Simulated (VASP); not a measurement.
The system is PbSe2.

```xyz
3
Lattice="2.0150 1.1634 5.7137 -2.0150 1.1634 5.7137 0.0000 -2.3268 5.7137" Properties=species:S:1:pos:R:3 pbc="T T T"
Pb    0.0000    0.0000    0.0000
Se    0.0000    0.0000    4.0500
Se    0.0000    0.0000   13.0911
```

Base run:

```yaml
Program: VASP 6.6.1
Functional: PBE
Potentials_or_basis: VASP PAW PBE potentials, release 64 (Pb_d, Se)
Cutoff: 500 eV
k_mesh: 6 × 6 × 6
Occupations: fermi-dirac, width 0.5 eV
Spin: no spin polarisation
```

Its results: band gap on the k mesh zero (bands 13 and 14 overlap by 0.62 eV); pressure 5.2 GPa; largest force 0.598 eV/Å.

Problem. The run is repeated on the same cell with these changes: k mesh from 6 × 6 × 6, through Γ to 6 × 6 × 6, shifted; occupations from fermi-dirac, width 0.5 eV to fermi-dirac, width 0.02 eV. What comes out?

Solution. Band gap on the k mesh zero (bands 13 and 14 overlap by 0.37 eV); pressure 2.6 GPa; largest force 0.279 eV/Å.

Caveats: semilocal functionals underestimate gaps, and a narrow one can read as zero; spin-orbit coupling is left out, which moves the levels of the heavy elements; the cell stands under pressure (at least some runs); so wide a smearing shifts energies and pressures (at least some runs).

Of two timed runs behind this (PBE single point; inputs of 3 atoms), the shorter took 70 s of wall time and the longer 79 s, on one MPI rank of Intel Xeon 8481C. Launch command: `mpirun -np 1 vasp_std > vasp.out`. The hosts were shared with other jobs.
